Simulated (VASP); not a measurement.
# Si (a cell with a defect) in VASP: single point with LDA

Aim: the single point of Si (a cell with a defect) with LDA.

All numbers are computed with VASP 6.6.1; they aren't measurements. Logs are shortened: lines on timing, memory, paths and dates and some standing lists are left out, and cuts for length are marked.

## (1) The cell of the first run

The cell holds a defect, 17 atoms: a = 7.679 Å, b = 7.679 Å, c = 7.679 Å, α = 60.00°, β = 60.00°, γ = 60.00°.

## (2) Single point, LDA

INCAR reads:

```
  ALGO = Normal
  EDIFF = 1E-6
  ENCUT = 400
  GGA_COMPAT = F
  ISIF = 2
  ISMEAR = 0
  LASPH = T
  LCHARG = F
  LREAL = F
  LWAVE = F
  NBANDS = 48
  NELM = 120
  PREC = Accurate
  SIGMA = 0.05
```

KPOINTS reads:

```
k-points
0
Gamma
  2 2 2
```

POSCAR reads:

```
Si
1.0
    0.0000000000      5.4300000000      5.4300000000
    5.4300000000      0.0000000000      5.4300000000
    5.4300000000      5.4300000000      0.0000000000
Si
17
Direct
   -0.0170502762     -0.0174239411      0.0480755064
    0.1279042357      0.1275322284      0.1293771639
    0.0070608656      0.0066953039      0.5077365562
    0.1075677716      0.1072012891      0.6742267035
    0.0043219153      0.4991707182     -0.0064872928
    0.1278662063      0.6113542357      0.1294236648
    0.0069793738      0.4747062615      0.5077810313
    0.1360277164      0.6191566298      0.6218115101
    0.4995434622      0.0039506446     -0.0064852670
    0.6117264273      0.1274901473      0.1294315838
    0.4750742173      0.0066086556      0.5077891344
    0.6195244015      0.1356601289      0.6218131676
    0.4995185083      0.4991424494     -0.0064667587
    0.6306720074      0.6303007366      0.1048751381
    0.5060730203      0.5057045120      0.4786663904
    0.6195118785      0.6191422652      0.6218244015
    0.8515719153      0.8512013812      0.4422711786
```

Potentials or basis: VASP PAW LDA potentials, release 64 (Si).

Command:

```console
cat potpaw_LDA.64/Si/POTCAR > POTCAR
mpirun -np 1 vasp_std > vasp.out
```

OUTCAR:

```text
EDIFF = 1E-6
   ENCUT = 400
   ISIF = 2
   ISMEAR = 0
   LASPH = T
   LREAL = F
   NELM = 120
   PREC = Accurate

 ion  position               nearest neighbor table
   1  0.983  0.983  0.048-   4 2.34   2 2.34   6 2.34  10 2.34  17 2.47
   2  0.128  0.128  0.129-   5 2.33   9 2.33   1 2.34   3 2.37  17 3.01
   3  0.007  0.007  0.508-   4 2.32   2 2.37  17 2.39  12 2.43   8 2.43
   4  0.108  0.107  0.674-   7 2.32  11 2.32   3 2.32   1 2.34
   5  0.004  0.499  0.994-   8 2.33   2 2.33   6 2.33  14 2.34
   6  0.128  0.611  0.129-   5 2.33  13 2.33   1 2.34   7 2.37  17 3.01
   7  0.007  0.475  0.508-   4 2.32   6 2.37  17 2.39  16 2.43   8 2.43
   8  0.136  0.619  0.622-  15 2.32   5 2.33   7 2.43   3 2.43  17 2.55
   9  0.500  0.004  0.994-  12 2.33   2 2.33  10 2.33  14 2.34
  10  0.612  0.127  0.129-   9 2.33  13 2.33   1 2.34  11 2.37  17 3.01
  11  0.475  0.007  0.508-   4 2.32  10 2.37  17 2.39  16 2.43  12 2.43
  12  0.620  0.136  0.622-  15 2.32   9 2.33  11 2.43   3 2.43  17 2.55
  13  0.500  0.499  0.994-  16 2.33   6 2.33  10 2.33  14 2.34
  14  0.631  0.630  0.105-  15 2.34   5 2.34   9 2.34  13 2.34
  15  0.506  0.506  0.479-  16 2.32  12 2.32   8 2.32  14 2.34
  16  0.620  0.619  0.622-  15 2.32  13 2.33  11 2.43   7 2.43  17 2.55
  17  0.852  0.851  0.442-   3 2.39   7 2.39  11 2.39   1 2.47   8 2.55  12 2.55  16 2.55   2 3.01
                            10 3.01   6 3.01

  LATTYP: Found a face centered cubic cell.
 ALAT       =    10.8600000000

  Lattice vectors:

 A1 = (   0.0000000000,   5.4300000000,   5.4300000000)
 A2 = (   5.4300000000,   0.0000000000,   5.4300000000)
 A3 = (   5.4300000000,   5.4300000000,   0.0000000000)

Analysis of symmetry for initial positions (statically):
=====================================================================
 Subroutine PRICEL returns:
 Original cell was already a primitive cell.

 Routine SETGRP: Setting up the symmetry group for a
 face centered cubic supercell.

 Subroutine GETGRP returns: Found  2 space group operations
 (whereof  1 operations were pure point group operations)
 out of a pool of 48 trial point group operations.

The static configuration has the point symmetry C_1 .
 The point group associated with its full space group is C_1h.

Analysis of symmetry for dynamics (positions and initial velocities):
=====================================================================
 Subroutine PRICEL returns:
 Original cell was already a primitive cell.

 Routine SETGRP: Setting up the symmetry group for a
 face centered cubic supercell.

 Subroutine GETGRP returns: Found  2 space group operations
 (whereof  1 operations were pure point group operations)
 out of a pool of 48 trial point group operations.

The dynamic configuration has the point symmetry C_1 .
 The point group associated with its full space group is C_1h.

 Subroutine INISYM returns: Found  2 space group operations
 (whereof  1 operations are pure point group operations),
 and found     1 'primitive' translations

----------------------------------------------------------------------------------------

                                     Primitive cell

  volume of cell :     320.2060

  direct lattice vectors                    reciprocal lattice vectors
     0.000000000  5.430000000  5.430000000    -0.092081031  0.092081031  0.092081031
     5.430000000  0.000000000  5.430000000     0.092081031 -0.092081031  0.092081031
     5.430000000  5.430000000  0.000000000     0.092081031  0.092081031 -0.092081031

  length of vectors
     7.679179644  7.679179644  7.679179644     0.159489025  0.159489025  0.159489025

  position of ions in fractional coordinates (direct lattice)
     0.982949724  0.982576059  0.048075506
     0.127904236  0.127532228  0.129377164
     0.007060866  0.006695304  0.507736556
     0.107567772  0.107201289  0.674226703
     0.004321915  0.499170718  0.993512707
     0.127866206  0.611354236  0.129423665
[... 9 lines left out ...]
     0.619511878  0.619142265  0.621824401
     0.851571915  0.851201381  0.442271179

  ion indices of the primitive-cell ions
   primitive index   ion index
                 1           1
                 2           2
                 3           3
                 4           4
                 5           5
                 6           6
[... 9 lines left out ...]
                16          16
                17          17

----------------------------------------------------------------------------------------

 KPOINTS: k-points

Automatic generation of k-mesh.
 Grid dimensions read from file:
 generate k-points for:    2    2    2

 Generating k-lattice:

  Cartesian coordinates                     Fractional coordinates (reciprocal lattice)
    -0.046040516  0.046040516  0.046040516     0.500000000  0.000000000  0.000000000
     0.046040516 -0.046040516  0.046040516     0.000000000  0.500000000  0.000000000
     0.046040516  0.046040516 -0.046040516     0.000000000  0.000000000  0.500000000

  Length of vectors
     0.079744512  0.079744512  0.079744512

  Shift w.r.t. Gamma in fractional coordinates (k-lattice)
     0.000000000  0.000000000  0.000000000

 Subroutine IBZKPT returns following result:
 ===========================================

 Found      6 irreducible k-points:

 Following reciprocal coordinates:
            Coordinates               Weight
  0.000000  0.000000  0.000000      1.000000
  0.500000  0.000000  0.000000      2.000000
  0.000000  0.000000  0.500000      1.000000
  0.500000  0.500000  0.500000      1.000000
  0.500000  0.500000  0.000000      1.000000
  0.000000  0.500000  0.500000      2.000000
   k-points           NKPTS =      6   k-points in BZ     NKDIM =      6   number of bands    NBANDS=     48
   number of dos      NEDOS =    301   number of ions     NIONS =     17
   total plane-waves  NPLWV = 125000
   dimension x,y,z NGX =    50 NGY =   50 NGZ =   50
   dimension x,y,z NGXF=   100 NGYF=  100 NGZF=  100
   ions per type =              17
   NGX,Y,Z   is equivalent  to a cutoff of  10.82, 10.82, 10.82 a.u.
   NGXF,Y,Z  is equivalent  to a cutoff of  21.65, 21.65, 21.65 a.u.
 SYSTEM =  unknown system
   PREC   = accura    normal or accurate (medium, high low for compatibility)
   ISTART =      0    job   : 0-new  1-cont  2-samecut
   ICHARG =      2    charge: 1-file 2-atom 10-const
   ISPIN  =      1    spin polarized calculation?
   LNONCOLLINEAR =      F non collinear calculations
   LSORBIT =      F    spin-orbit coupling
   LASPH  =      T    aspherical Exc in radial PAW
   ENCUT  =  400.0 eV  29.40 Ry    5.42 a.u.  12.52 12.52 12.52*2*pi/ulx,y,z
   NELM   =    120;   NELMIN=  2; NELMDL= -5     # of ELM steps
   EDIFF  = 0.1E-05   stopping-criterion for ELM
   LREAL  =      F    real-space projection
   EDIFFG = 0.1E-04   stopping-criterion for IOM
   NSW    =      0    number of steps for IOM
   IBRION =     -1    ionic relax: 0-MD 1-quasi-New 2-CG
   NFREE  =      0    steps in history (QN), initial steepest desc. (CG)
   ISIF   =      2    stress and relaxation
   ISYM   =      2    0-nonsym 1-usesym 2-fastsym
   POTIM  = 0.5000    time-step for ionic-motion
   TEBEG  =    0.0;   TEEND  =   0.0 temperature during run
   PSTRESS=    0.0 pullay stress
   NELECT =      68.0000    total number of electrons
   NUPDOWN=      -1.0000    fix difference up-down
   EMIN   =  10.00;   EMAX   =-10.00  energy-range for DOS
   EFERMI =   0.00;   METHOD = LEGACY
   ISMEAR =     0;   SIGMA  =   0.05  broadening in eV -4-tet -1-fermi 0-gaus
   EFERMI_NEDOS =   21; number of points for ismear=-14 and -15
   IALGO  =     38    algorithm
   IMIX   =      4    mixing-type and parameters
     AMIX     =   0.40;   BMIX     =  1.00
     AMIX_MAG =   1.60;   BMIX_MAG =  1.00
  volume/ion in A,a.u.               =      18.84       127.11
  Fermi-wavevector in a.u.,A,eV,Ry     =   0.976715  1.845724 12.979587  0.953973
  Thomas-Fermi vector in A             =   2.107356
   LORBIT       =      0    0 simple, 1 ext, 2 COOP (PROOUT), +10 PAW based schemes
   GGA     = CA    functional components
   LHFCALC =     F    Hartree Fock is set to
   AEXX    =    0.0000 exact exchange contribution
   IVDW    =     0    specifies the selected vdW correction
   LEPSILON=     F    determine dielectric tensor
   LRPA    =     F    only Hartree local field effects (RPA)
 non-spin polarized calculation
 Gauss-broadening in eV      SIGMA  =   0.05
  energy-cutoff  :      400.00
  volume of cell :      320.21
 maximum number of plane-waves:      5817
   NGX = 25   NGY = 25   NGZ = 25

 number of electron      68.0000002 magnetization

 Free energy of the ion-electron system (eV)
  ---------------------------------------------------
  ext. energy  EPLUGINS =         0.00000000
  ---------------------------------------------------
  free energy    TOTEN  =       -97.37798017 eV

  energy without entropy =      -97.36800546  energy(sigma->0) =      -97.37299282

 E-fermi :   6.7547     XC(G=0):  -9.8568

 val. band max:        6.6594582111   @ k =   0.0000   0.0000   0.0000
 cond. band min:       6.7697350864   @ k =   0.5000   0.5000   0.0000
 fundamental gap:      0.1102768753
 Fermi energy:         6.7547030023

 k-point     1 :       0.0000    0.0000    0.0000
  band No.  band energies     occupation
      1      -6.3311      2.00000
      2      -3.8815      2.00000
      3      -3.6691      2.00000
      4      -3.6690      2.00000
      5      -3.5377      2.00000
      6      -2.7689      2.00000
[... 38 lines left out ...]
     45       8.1595      0.00000
     46       8.8106      0.00000

 k-point     2 :       0.5000    0.0000    0.0000
  band No.  band energies     occupation
      1      -5.9080      2.00000
      2      -5.0154      2.00000
      3      -3.6399      2.00000
      4      -3.4835      2.00000
      5      -3.3300      2.00000
      6      -3.0182      2.00000
[... 188 lines left out ...]
 k-point     6 :       0.0000    0.5000    0.5000
  band No.  band energies     occupation
      1      -5.7820      2.00000
      2      -4.7502      2.00000
      3      -4.0617      2.00000
      4      -3.9197      2.00000
      5      -3.8732      2.00000
      6      -3.6690      2.00000
[... 38 lines left out ...]
     45      10.0553      0.00000
     46      10.2536      0.00000
 [bands above 46 left out]

------------------------ aborting loop because EDIFF is reached ----------------------------------------

  FORCE on cell =-STRESS in cart. coord.  units (eV):
  Direction    XX          YY          ZZ          XY          YZ          ZX
  --------------------------------------------------------------------------------------
  -------------------------------------------------------------------------------------
  Total        2.6582460      2.6582460      2.6535527     -0.7607937      0.7634884      0.7634887
  in kB       13.3007542     13.3007542     13.2772710     -3.8066945      3.8201774      3.8201791
  external PRESSURE =      13.2929265 kB  Pullay stress =       0.0000000 kB

 VOLUME and BASIS-vectors are now :
 -----------------------------------------------------------------------------
  energy-cutoff  :      400.00
  volume of cell :      320.21
      direct lattice vectors                 reciprocal lattice vectors
     0.000000000  5.430000000  5.430000000    -0.092081031  0.092081031  0.092081031
     5.430000000  0.000000000  5.430000000     0.092081031 -0.092081031  0.092081031
     5.430000000  5.430000000  0.000000000     0.092081031  0.092081031 -0.092081031

 POSITION                                       TOTAL-FORCE (eV/Angst)
 -----------------------------------------------------------------------------------
      5.59644      5.59847     10.67281        -0.102931     -0.102931      0.102823
      1.39502      1.39704      1.38702        -0.002462     -0.002462     -0.044513
      2.79337      2.79535      0.07470        -0.017389     -0.017389     -0.138146
      4.24315      4.24514      1.16620        -0.065818     -0.065818      0.065904
      8.10527      5.41824      2.73396         0.020527      0.039220     -0.020452
      4.02242      1.39708      4.01397         0.044423     -0.002322      0.002484
[... 9 lines left out ...]
      6.73845      6.74046      6.72589         0.019517      0.019517     -0.049935
      7.02356      7.02557      9.24606        -0.224923     -0.224923      0.223997
 -----------------------------------------------------------------------------------
    total drift:                               -0.007485      0.008358      0.000148

  FREE ENERGIE OF THE ION-ELECTRON SYSTEM (eV)
  ---------------------------------------------------
  free  energy   TOTEN  =       -97.3779801708 eV

  energy  without entropy=      -97.3680054628  energy(sigma->0) =      -97.37299282
```

Run time: 84 s. Hardware: 1 thread of Intel Xeon 8481C, shared host; peak memory 0.27 GiB.

What came out:

```yaml
Free_energy: -97.3780 eV
Pressure: 1.3 GPa
Largest_force: 0.389 eV/Å
Band_gap_on_the_k_mesh: zero (bands 34 and 35 overlap by 0.11 eV)
```

Forces in eV/Å, atoms in the order of the input:
```
Si  -0.103 -0.103  0.103
Si  -0.002 -0.002 -0.045
Si  -0.017 -0.017 -0.138
Si  -0.066 -0.066  0.066
Si   0.021  0.039 -0.020
Si   0.044 -0.002  0.002
Si   0.138 -0.017  0.018
Si   0.019  0.050 -0.019
Si   0.039  0.021 -0.020
Si  -0.002  0.044  0.002
Si  -0.017  0.138  0.018
Si   0.050  0.019 -0.019
Si   0.020  0.020 -0.039
Si   0.038  0.038 -0.038
Si   0.043  0.043 -0.043
Si   0.020  0.020 -0.050
Si  -0.225 -0.225  0.224
```

Stress tensor (GPa, compression positive):
```
 1.33 -0.38  0.38
-0.38  1.33  0.38
 0.38  0.38  1.33
```

Caveat: the k points lie up to 0.50 Å⁻¹ apart.

The gap in the log of VASP goes by the Fermi energy; the results here count the filled bands.